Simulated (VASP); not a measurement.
# ZnSe (F-43m) in VASP: single point with PBE

Aim: the single point of ZnSe with PBE.

All numbers are computed with VASP 6.6.1; they aren't measurements. Logs are shortened: lines on timing, memory, paths and dates and some standing lists are left out, and cuts for length are marked.

## Step 1: The cell of the first run

Symmetry: F-43m, No. 216, cubic system. The conventional cell has a = 5.732 Å, b = 5.732 Å, c = 5.732 Å, α = 90.00°, β = 90.00°, γ = 90.00°. Within 3.3 Å of Zn (site symmetry -43m) lie 4 Se at 2.48 Å. Se (site symmetry -43m) has 4 Zn at 2.48 Å within 3.3 Å.

## Step 2: Single point, PBE

File INCAR:

```
SYSTEM = ZnSe
  ALGO = Normal
  EDIFF = 1E-6
  ENCUT = 500
  GGA = PE
  GGA_COMPAT = .FALSE.
  ISIF = 2
  ISMEAR = 0
  LASPH = .TRUE.
  LCHARG = .FALSE.
  LREAL = .FALSE.
  LWAVE = .FALSE.
  NBANDS = 16
  NELM = 120
  PREC = Accurate
  SIGMA = 0.01
```

File KPOINTS:

```
k-points
0
G
  8 8 8
  0 0 0
```

File POSCAR:

```
ZnSe
1.0
    0.0000000000      2.8658805341      2.8658805341
    2.8658805341      0.0000000000      2.8658805341
    2.8658805341      2.8658805341      0.0000000000
Zn Se
1 1
Direct
    0.0000000000      0.0000000000      0.0000000000
    0.2500000000      0.2500000000      0.2500000000
```

Potentials or basis: VASP PAW PBE potentials, release 64 (Zn, Se).

Command:

```bash
$ cat potpaw_PBE.64/Zn/POTCAR potpaw_PBE.64/Se/POTCAR > POTCAR
$ mpirun -np 1 vasp_std > vasp.out
```

OUTCAR:

```text
SYSTEM = ZnSe
   EDIFF = 1E-6
   ENCUT = 500
   GGA = PE
   ISIF = 2
   ISMEAR = 0
   LASPH = .TRUE.
   LREAL = .FALSE.
   NELM = 120
   PREC = Accurate

 ion  position               nearest neighbor table
   1  0.000  0.000  0.000-   2 2.48   2 2.48   2 2.48   2 2.48
   2  0.250  0.250  0.250-   1 2.48   1 2.48   1 2.48   1 2.48

  LATTYP: Found a face centered cubic cell.
 ALAT       =     5.7317610682

  Lattice vectors:

 A1 = (   0.0000000000,   2.8658805341,   2.8658805341)
 A2 = (   2.8658805341,   0.0000000000,   2.8658805341)
 A3 = (   2.8658805341,   2.8658805341,   0.0000000000)

Analysis of symmetry for initial positions (statically):
=====================================================================
 Subroutine PRICEL returns:
 Original cell was already a primitive cell.

 Routine SETGRP: Setting up the symmetry group for a
 face centered cubic supercell.

 Subroutine GETGRP returns: Found 24 space group operations
 (whereof 24 operations were pure point group operations)
 out of a pool of 48 trial point group operations.

The static configuration has the point symmetry T_d .

Analysis of symmetry for dynamics (positions and initial velocities):
=====================================================================
 Subroutine PRICEL returns:
 Original cell was already a primitive cell.

 Routine SETGRP: Setting up the symmetry group for a
 face centered cubic supercell.

 Subroutine GETGRP returns: Found 24 space group operations
 (whereof 24 operations were pure point group operations)
 out of a pool of 48 trial point group operations.

The dynamic configuration has the point symmetry T_d .

 Subroutine INISYM returns: Found 24 space group operations
 (whereof 24 operations are pure point group operations),
 and found     1 'primitive' translations

----------------------------------------------------------------------------------------

                                     Primitive cell

  volume of cell :      47.0765

  direct lattice vectors                    reciprocal lattice vectors
     0.000000000  2.865880534  2.865880534    -0.174466449  0.174466449  0.174466449
     2.865880534  0.000000000  2.865880534     0.174466449 -0.174466449  0.174466449
     2.865880534  2.865880534  0.000000000     0.174466449  0.174466449 -0.174466449

  length of vectors
     4.052967119  4.052967119  4.052967119     0.302184754  0.302184754  0.302184754

  position of ions in fractional coordinates (direct lattice)
[... 79 lines left out ...]
   EDIFF  = 0.1E-05   stopping-criterion for ELM
   LREAL  =      F    real-space projection
   EDIFFG = 0.1E-04   stopping-criterion for IOM
   NSW    =      0    number of steps for IOM
   IBRION =     -1    ionic relax: 0-MD 1-quasi-New 2-CG
   NFREE  =      0    steps in history (QN), initial steepest desc. (CG)
   ISIF   =      2    stress and relaxation
   ISYM   =      2    0-nonsym 1-usesym 2-fastsym
   POTIM  = 0.5000    time-step for ionic-motion
   TEBEG  =    0.0;   TEEND  =   0.0 temperature during run
   PSTRESS=    0.0 pullay stress
   NELECT =      18.0000    total number of electrons
   NUPDOWN=      -1.0000    fix difference up-down
   EMIN   =  10.00;   EMAX   =-10.00  energy-range for DOS
   EFERMI =   0.00;   METHOD = LEGACY
   ISMEAR =     0;   SIGMA  =   0.01  broadening in eV -4-tet -1-fermi 0-gaus
   EFERMI_NEDOS =   21; number of points for ismear=-14 and -15
   IALGO  =     38    algorithm
   IMIX   =      4    mixing-type and parameters
     AMIX     =   0.40;   BMIX     =  1.00
     AMIX_MAG =   1.60;   BMIX_MAG =  1.00
  volume/ion in A,a.u.               =      23.54       158.84
  Fermi-wavevector in a.u.,A,eV,Ry     =   1.188222  2.245414 19.209678  1.411871
  Thomas-Fermi vector in A             =   2.324356
   LORBIT       =      0    0 simple, 1 ext, 2 COOP (PROOUT), +10 PAW based schemes
   GGA     = PE    functional components
   LHFCALC =     F    Hartree Fock is set to
   AEXX    =    0.0000 exact exchange contribution
   IVDW    =     0    specifies the selected vdW correction
   LEPSILON=     F    determine dielectric tensor
   LRPA    =     F    only Hartree local field effects (RPA)
 non-spin polarized calculation
 Gauss-broadening in eV      SIGMA  =   0.01
  energy-cutoff  :      500.00
  volume of cell :       47.08
 maximum number of plane-waves:      1243
 NGX is ok and might be reduce to    30

 number of electron      18.0000017 magnetization

 Free energy of the ion-electron system (eV)
  ---------------------------------------------------
  ext. energy  EPLUGINS =         0.00000000
  ---------------------------------------------------
  free energy    TOTEN  =        -6.03229491 eV

  energy without entropy =       -6.03229491  energy(sigma->0) =       -6.03229491

 E-fermi :   1.4157     XC(G=0):  -9.1683

 val. band max:        1.3294143468   @ k =   0.0000   0.0000   0.0000
 cond. band min:       2.4851276692   @ k =   0.0000   0.0000   0.0000
 fundamental gap:      1.1557133224
 Fermi energy:         1.4156631223

 k-point     1 :       0.0000    0.0000    0.0000
  band No.  band energies     occupation
      1     -11.7188      2.00000
      2      -5.0995      2.00000
      3      -5.0995      2.00000
      4      -5.0995      2.00000
      5      -4.7597      2.00000
      6      -4.7597      2.00000
[... 433 lines left out ...]
      3      -4.9690      2.00000
      4      -4.7867      2.00000
      5      -4.7527      2.00000
      6      -4.5659      2.00000
[... 8 lines left out ...]
     15      13.9529      0.00000
     16      14.7440      0.00000

 [... further k-points ...]

------------------------ aborting loop because EDIFF is reached ----------------------------------------

  FORCE on cell =-STRESS in cart. coord.  units (eV):
  Direction    XX          YY          ZZ          XY          YZ          ZX
  --------------------------------------------------------------------------------------
  -------------------------------------------------------------------------------------
  Total        0.0697609      0.0697609      0.0697609      0.0000000     -0.0000000     -0.0000000
  in kB        2.3742065      2.3742065      2.3742065      0.0000000     -0.0000000     -0.0000000
  external PRESSURE =       2.3742065 kB  Pullay stress =       0.0000000 kB

 VOLUME and BASIS-vectors are now :
 -----------------------------------------------------------------------------
  energy-cutoff  :      500.00
  volume of cell :       47.08
      direct lattice vectors                 reciprocal lattice vectors
     0.000000000  2.865880534  2.865880534    -0.174466449  0.174466449  0.174466449
     2.865880534  0.000000000  2.865880534     0.174466449 -0.174466449  0.174466449
     2.865880534  2.865880534  0.000000000     0.174466449  0.174466449 -0.174466449

 POSITION                                       TOTAL-FORCE (eV/Angst)
 -----------------------------------------------------------------------------------
      0.00000      0.00000      0.00000        -0.000000     -0.000000     -0.000000
      1.43294      1.43294      1.43294         0.000000      0.000000      0.000000
 -----------------------------------------------------------------------------------
    total drift:                               -0.000000     -0.000000     -0.000001

  FREE ENERGIE OF THE ION-ELECTRON SYSTEM (eV)
  ---------------------------------------------------
  free  energy   TOTEN  =        -6.0322949139 eV

  energy  without entropy=       -6.0322949139  energy(sigma->0) =       -6.03229491
```

It took 34 s on 1 thread of Intel Xeon (Emerald Rapids), shared host; peak memory 0.18 GiB.

Results:

* Free energy: -6.0323 eV
* Pressure: 0.2 GPa
* Band gap on the k mesh: 1.16 eV
